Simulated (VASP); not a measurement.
# MoS3 (Pm-3m) in VASP: relaxation of cell and atoms with PBE+U

Aim: the relaxation of cell and atoms of MoS3 with PBE+U.

Program: VASP 6.6.1. These are calculated values, not measurements. Logs are shortened: lines on timing, memory, paths and dates and some standing lists are left out, and cuts for length are marked.

## 1. The cell of the first run

Symmetry: Pm-3m, No. 221, cubic system. Conventional cell: a = 4.688 Å, b = 4.688 Å, c = 4.688 Å, α = 90.00°, β = 90.00°, γ = 90.00°. Within 3.1 Å of Mo (site symmetry m-3m) lie 6 S at 2.34 Å. S (site symmetry 4/mmm) has 2 Mo at 2.34 Å within 3.1 Å.

## 2. Relaxation of cell and atoms, PBE+U

File INCAR:

```
  PREC = Accurate
  ENCUT = 600
  EDIFF = 1E-7
  ISMEAR = 0
  SIGMA = 0.1
  LREAL = F
  LASPH = T
  NELM = 150
  ALGO = Normal
  ISIF = 3
  LWAVE = F
  LCHARG = F
  LMAXMIX = 4
  LDAU = T
  LDAUTYPE = 2
  LDAUL = 2 -1
  LDAUU = 4.38 0
  LDAUJ = 0 0
  LDAUPRINT = 1
  GGA = PE
  IBRION = 2
  NSW = 80
  EDIFFG = -0.01
```

File KPOINTS:

```
regular mesh
0
Gamma
  10 10 10
```

File POSCAR:

```
MoS3
1.0
    4.6876554080      0.0000000000      0.0000000000
    0.0000000000      4.6876554080      0.0000000000
    0.0000000000      0.0000000000      4.6876554080
Mo S
1 3
Direct
    0.0000000000      0.0000000000      0.0000000000
    0.0000000000      0.0000000000      0.5000000000
    0.0000000000      0.5000000000      0.0000000000
    0.5000000000      0.0000000000      0.0000000000
```

Potentials or basis: VASP PAW PBE potentials, release 64 (Mo_sv, S).

On the command line:

```
$ cat potpaw_PBE.64/Mo_sv/POTCAR potpaw_PBE.64/S/POTCAR > POTCAR
$ mpirun -np 1 vasp_std > vasp.out
```

OUTCAR:

```text
PREC = Accurate
   ENCUT = 600
   EDIFF = 1E-7
   ISMEAR = 0
   LREAL = F
   LASPH = T
   NELM = 150
   ISIF = 3
   GGA = PE
   IBRION = 2
   NSW = 80
   EDIFFG = -0.01

 ion  position               nearest neighbor table
   1  0.000  0.000  0.000-   2 2.34   3 2.34   4 2.34   2 2.34   3 2.34   4 2.34
   2  0.000  0.000  0.500-   1 2.34   1 2.34
   3  0.000  0.500  0.000-   1 2.34   1 2.34
   4  0.500  0.000  0.000-   1 2.34   1 2.34

  LATTYP: Found a simple cubic cell.
 ALAT       =     4.6876554080

  Lattice vectors:

 A1 = (   4.6876554080,   0.0000000000,   0.0000000000)
 A2 = (   0.0000000000,   4.6876554080,   0.0000000000)
 A3 = (   0.0000000000,   0.0000000000,   4.6876554080)

Analysis of symmetry for initial positions (statically):
=====================================================================
 Subroutine PRICEL returns:
 Original cell was already a primitive cell.

 Routine SETGRP: Setting up the symmetry group for a
 simple cubic supercell.

 Subroutine GETGRP returns: Found 48 space group operations
 (whereof 48 operations were pure point group operations)
 out of a pool of 48 trial point group operations.

The static configuration has the point symmetry O_h .

Analysis of symmetry for dynamics (positions and initial velocities):
=====================================================================
 Subroutine PRICEL returns:
 Original cell was already a primitive cell.

 Routine SETGRP: Setting up the symmetry group for a
 simple cubic supercell.

 Subroutine GETGRP returns: Found 48 space group operations
 (whereof 48 operations were pure point group operations)
 out of a pool of 48 trial point group operations.

The dynamic configuration has the point symmetry O_h .

 Subroutine INISYM returns: Found 48 space group operations
 (whereof 48 operations are pure point group operations),
 and found     1 'primitive' translations

----------------------------------------------------------------------------------------

                                     Primitive cell

  volume of cell :     103.0071

  direct lattice vectors                    reciprocal lattice vectors
     4.687655408  0.000000000  0.000000000     0.213326261  0.000000000  0.000000000
     0.000000000  4.687655408  0.000000000     0.000000000  0.213326261  0.000000000
     0.000000000  0.000000000  4.687655408     0.000000000  0.000000000  0.213326261

  length of vectors
     4.687655408  4.687655408  4.687655408     0.213326261  0.213326261  0.213326261

  position of ions in fractional coordinates (direct lattice)
     0.000000000  0.000000000  0.000000000
     0.000000000  0.000000000  0.500000000
     0.000000000  0.500000000  0.000000000
     0.500000000  0.000000000  0.000000000

  ion indices of the primitive-cell ions
   primitive index   ion index
                 1           1
                 2           2
                 3           3
                 4           4

----------------------------------------------------------------------------------------

 KPOINTS: regular mesh

Automatic generation of k-mesh.
 Grid dimensions read from file:
 generate k-points for:   10   10   10

 Generating k-lattice:

  Cartesian coordinates                     Fractional coordinates (reciprocal lattice)
     0.021332626  0.000000000  0.000000000     0.100000000  0.000000000  0.000000000
     0.000000000  0.021332626  0.000000000     0.000000000  0.100000000  0.000000000
     0.000000000  0.000000000  0.021332626     0.000000000  0.000000000  0.100000000

  Length of vectors
     0.021332626  0.021332626  0.021332626

  Shift w.r.t. Gamma in fractional coordinates (k-lattice)
     0.000000000  0.000000000  0.000000000

 Subroutine IBZKPT returns following result:
 ===========================================

 Found     56 irreducible k-points:

 Following reciprocal coordinates:
            Coordinates               Weight
  0.000000  0.000000  0.000000      1.000000
  0.100000  0.000000  0.000000      6.000000
  0.200000  0.000000  0.000000      6.000000
  0.300000  0.000000  0.000000      6.000000
  0.400000  0.000000  0.000000      6.000000
  0.500000  0.000000  0.000000      3.000000
[... 16 lines left out ...]
  0.200000  0.100000  0.100000     24.000000
  0.300000  0.100000  0.100000     24.000000
 [... further k-points ...]
   k-points           NKPTS =     56   k-points in BZ     NKDIM =     56   number of bands    NBANDS=     20
   number of dos      NEDOS =    301   number of ions     NIONS =      4
   total plane-waves  NPLWV =  64000
   dimension x,y,z NGX =    40 NGY =   40 NGZ =   40
   dimension x,y,z NGXF=    80 NGYF=   80 NGZF=   80
   ions per type =               1   3
   NGX,Y,Z   is equivalent  to a cutoff of  14.19, 14.19, 14.19 a.u.
   NGXF,Y,Z  is equivalent  to a cutoff of  28.37, 28.37, 28.37 a.u.
 SYSTEM =  unknown system
   PREC   = accura    normal or accurate (medium, high low for compatibility)
   ISTART =      0    job   : 0-new  1-cont  2-samecut
   ICHARG =      2    charge: 1-file 2-atom 10-const
   ISPIN  =      1    spin polarized calculation?
   LNONCOLLINEAR =      F non collinear calculations
   LSORBIT =      F    spin-orbit coupling
   LASPH  =      T    aspherical Exc in radial PAW
   ENCUT  =  600.0 eV  44.10 Ry    6.64 a.u.   9.36  9.36  9.36*2*pi/ulx,y,z
   NELM   =    150;   NELMIN=  2; NELMDL= -5     # of ELM steps
   EDIFF  = 0.1E-06   stopping-criterion for ELM
   LREAL  =      F    real-space projection
   EDIFFG = -.1E-01   stopping-criterion for IOM
   NSW    =     80    number of steps for IOM
   IBRION =      2    ionic relax: 0-MD 1-quasi-New 2-CG
   NFREE  =      1    steps in history (QN), initial steepest desc. (CG)
   ISIF   =      3    stress and relaxation
   ISYM   =      2    0-nonsym 1-usesym 2-fastsym
   POTIM  = 0.5000    time-step for ionic-motion
   TEBEG  =    0.0;   TEEND  =   0.0 temperature during run
   PSTRESS=    0.0 pullay stress
   NELECT =      32.0000    total number of electrons
   NUPDOWN=      -1.0000    fix difference up-down
   EMIN   =  10.00;   EMAX   =-10.00  energy-range for DOS
   EFERMI =   0.00;   METHOD = LEGACY
   ISMEAR =     0;   SIGMA  =   0.10  broadening in eV -4-tet -1-fermi 0-gaus
   EFERMI_NEDOS =   21; number of points for ismear=-14 and -15
   IALGO  =     38    algorithm
   IMIX   =      4    mixing-type and parameters
     AMIX     =   0.40;   BMIX     =  1.00
     AMIX_MAG =   1.60;   BMIX_MAG =  1.00
  volume/ion in A,a.u.               =      25.75       173.78
  Fermi-wavevector in a.u.,A,eV,Ry     =   1.108756  2.095244 16.726171  1.229339
  Thomas-Fermi vector in A             =   2.245287
   LORBIT       =      0    0 simple, 1 ext, 2 COOP (PROOUT), +10 PAW based schemes
 LDA+U is selected, type is set to LDAUTYPE =  2
   angular momentum for each species LDAUL =     2   -1
   U (eV)           for each species LDAUU =   4.4  0.0
   J (eV)           for each species LDAUJ =   0.0  0.0
   GGA     = PE    functional components
   LHFCALC =     F    Hartree Fock is set to
   AEXX    =    0.0000 exact exchange contribution
   IVDW    =     0    specifies the selected vdW correction
   LEPSILON=     F    determine dielectric tensor
   LRPA    =     F    only Hartree local field effects (RPA)
 conjugate gradient relaxation of ions
 non-spin polarized calculation
 Gauss-broadening in eV      SIGMA  =   0.10
  energy-cutoff  :      600.00
  volume of cell :      103.01
 maximum number of plane-waves:      3470
 NGX is ok and might be reduce to    40
   NGX = 19   NGY = 19   NGZ = 19

--------------------------------------- Ionic step        1  -------------------------------------------

 number of electron      32.0000003 magnetization

 Free energy of the ion-electron system (eV)
  ---------------------------------------------------
  ext. energy  EPLUGINS =         0.00000000
  ---------------------------------------------------
  free energy    TOTEN  =       -18.15481813 eV

  energy without entropy =      -18.15185515  energy(sigma->0) =      -18.15333664

------------------------ aborting loop because EDIFF is reached ----------------------------------------

  FORCE on cell =-STRESS in cart. coord.  units (eV):
  Direction    XX          YY          ZZ          XY          YZ          ZX
  --------------------------------------------------------------------------------------
  -------------------------------------------------------------------------------------
  Total        0.4845633      0.4845633      0.4845633      0.0000000      0.0000000     -0.0000000
  in kB        7.5369223      7.5369223      7.5369223      0.0000000      0.0000000     -0.0000000
  external PRESSURE =       7.5369223 kB  Pullay stress =       0.0000000 kB
[... 57 lines left out ...]
  FREE ENERGIE OF THE ION-ELECTRON SYSTEM (eV)
  ---------------------------------------------------
  free  energy   TOTEN  =       -18.1550816052 eV

  energy  without entropy=      -18.1518140526  energy(sigma->0) =      -18.15344783

atom =   1  type =  1  l = 2

 onsite density matrix

spin component  1

  0.3584  0.0000  0.0000  0.0000 -0.0000
  0.0000  0.3584 -0.0000 -0.0000 -0.0000
  0.0000 -0.0000  0.3914 -0.0000  0.0000
  0.0000 -0.0000 -0.0000  0.3584  0.0000
 -0.0000 -0.0000  0.0000  0.0000  0.3914

spin component  2

  0.3584  0.0000  0.0000  0.0000 -0.0000
  0.0000  0.3584 -0.0000 -0.0000 -0.0000
  0.0000 -0.0000  0.3914 -0.0000  0.0000
  0.0000 -0.0000 -0.0000  0.3584  0.0000
 -0.0000 -0.0000  0.0000  0.0000  0.3914

 occupancies and eigenvectors

  o =  0.3584  v =  1.0000  0.0000  0.0000  0.0000  0.0000  0.0000  0.0000  0.0000  0.0000  0.0000      0.0000  0.0000  0.0000  0.0000  0.0000  0.0000  0.0000  0.0000  0.0000  0.0000
  o =  0.3584  v =  0.0000  0.0000  0.0000  0.0000  0.0000  1.0000  0.0000  0.0000  0.0000  0.0000      0.0000  0.0000  0.0000  0.0000  0.0000  0.0000  0.0000  0.0000  0.0000  0.0000
  o =  0.3584  v =  0.0000 -0.1837  0.0000  0.9830  0.0000  0.0000  0.0000  0.0000  0.0000  0.0000      0.0000  0.0000  0.0000  0.0000  0.0000  0.0000  0.0000  0.0000  0.0000  0.0000
  o =  0.3584  v =  0.0000  0.0000  0.0000  0.0000  0.0000  0.0000 -0.1837  0.0000  0.9830  0.0000      0.0000  0.0000  0.0000  0.0000  0.0000  0.0000  0.0000  0.0000  0.0000  0.0000
  o =  0.3584  v =  0.0000  0.9830  0.0000  0.1837  0.0000  0.0000  0.0000  0.0000  0.0000  0.0000      0.0000  0.0000  0.0000  0.0000  0.0000  0.0000  0.0000  0.0000  0.0000  0.0000
  o =  0.3584  v =  0.0000  0.0000  0.0000  0.0000  0.0000  0.0000  0.9830  0.0000  0.1837  0.0000      0.0000  0.0000  0.0000  0.0000  0.0000  0.0000  0.0000  0.0000  0.0000  0.0000
  o =  0.3914  v =  0.0000  0.0000  0.0000  0.0000  0.0000  0.0000 -0.0000  0.9986 -0.0000 -0.0529      0.0000  0.0000  0.0000  0.0000  0.0000  0.0000  0.0000  0.0000  0.0000  0.0000
  o =  0.3914  v =  0.0000 -0.0000  0.9986 -0.0000 -0.0529  0.0000  0.0000  0.0000  0.0000  0.0000      0.0000  0.0000  0.0000  0.0000  0.0000  0.0000  0.0000  0.0000  0.0000  0.0000
  o =  0.3914  v =  0.0000  0.0000  0.0000  0.0000  0.0000  0.0000 -0.0000  0.0529 -0.0000  0.9986      0.0000  0.0000  0.0000  0.0000  0.0000  0.0000  0.0000  0.0000  0.0000  0.0000
  o =  0.3914  v =  0.0000 -0.0000  0.0529 -0.0000  0.9986  0.0000  0.0000  0.0000  0.0000  0.0000      0.0000  0.0000  0.0000  0.0000  0.0000  0.0000  0.0000  0.0000  0.0000  0.0000

--------------------------------------- Ionic step        3  -------------------------------------------

 number of electron      32.0000001 magnetization

 Free energy of the ion-electron system (eV)
  ---------------------------------------------------
  ext. energy  EPLUGINS =         0.00000000
  ---------------------------------------------------
  free energy    TOTEN  =       -18.15698988 eV

  energy without entropy =      -18.15387377  energy(sigma->0) =      -18.15543182

 E-fermi :   2.8925     XC(G=0):  -8.5024

 val. band max:        2.8295026960   @ k =   0.5000   0.3000   0.3000
 cond. band min:       2.9848460887   @ k =   0.4000   0.4000   0.4000
 fundamental gap:      0.1553433927
 Fermi energy:         2.8925105221

 k-point     1 :       0.0000    0.0000    0.0000
  band No.  band energies     occupation
      1     -59.7881      2.00000
      2     -33.8441      2.00000
      3     -33.8441      2.00000
      4     -33.8441      2.00000
      5     -10.7026      2.00000
      6      -9.3385      2.00000
[... 12 lines left out ...]
     19       2.4147      2.00000
[... 513 lines left out ...]
      4     -33.8448      2.00000
      5     -10.3458      2.00000
      6      -9.3056      2.00000
[... 12 lines left out ...]
     19       3.7046      0.00000
     20       4.3107      0.00000

 [... further k-points ...]

------------------------ aborting loop because EDIFF is reached ----------------------------------------

  FORCE on cell =-STRESS in cart. coord.  units (eV):
  Direction    XX          YY          ZZ          XY          YZ          ZX
  --------------------------------------------------------------------------------------
  -------------------------------------------------------------------------------------
  Total        0.0010119      0.0010119      0.0010119     -0.0000000     -0.0000000      0.0000000
  in kB        0.0155984      0.0155984      0.0155984     -0.0000000     -0.0000000      0.0000000
  external PRESSURE =       0.0155984 kB  Pullay stress =       0.0000000 kB
[... 19 lines left out ...]
  FREE ENERGIE OF THE ION-ELECTRON SYSTEM (eV)
  ---------------------------------------------------
  free  energy   TOTEN  =       -18.1569898797 eV

  energy  without entropy=      -18.1538737673  energy(sigma->0) =      -18.15543182

 reached required accuracy - stopping structural energy minimisation
```

It took 2.7 min on 1 thread of Intel Xeon 6975P-C (Granite Rapids), shared host; peak memory 0.33 GiB.

What came out:

```
Free energy                           : -18.1570 eV
Relaxed volume                        : 25.98 Å³/atom
Relaxed cell                          : a = 4.702 Å, b = 4.702 Å, c = 4.702 Å, α = 90.00°, β = 90.00°, γ = 90.00°
Space group after relaxing (to 0.1 Å) : Pm-3m (No. 221)
Energy gained by relaxing             : 0.5 meV/atom
Ionic steps                           : 3
Pressure after relaxing               : 0.0 GPa
Band gap on the k mesh                : zero (bands 16 and 17 overlap by 1.18 eV)
```

The path:
```tsv
step	energy change (eV)	largest force (eV/Å)	pressure (GPa)	volume (Å³)
1	0.0000	0.0000	0.75	103.01
2	-0.0003	0.0000	-0.68	104.82
3	-0.0022	0.0000	0.00	103.94
```

Final structure:
```yaml
crystal:
  lattice:
    - [4.70174, 0.00000, 0.00000]
    - [0.00000, 4.70174, 0.00000]
    - [0.00000, 0.00000, 4.70174]
  atoms:
    - { symbol: Mo, position: [0.00000, 0.00000, 0.00000] }
    - { symbol: S, position: [0.00000, 0.00000, 0.50000] }
    - { symbol: S, position: [0.00000, 0.50000, 0.00000] }
    - { symbol: S, position: [0.50000, 0.00000, 0.00000] }
```

Eigenvalues of the final occupation matrices:
```tsv
site	spin	trace	eigenvalues
site 1 d	1	1.86	0.36 0.36 0.36 0.39 0.39
site 1 d	2	1.86	0.36 0.36 0.36 0.39 0.39
```

Caveat: U without spin polarisation on a metal has little footing.

The gap in the log of VASP goes by the Fermi energy; the results here count the filled bands.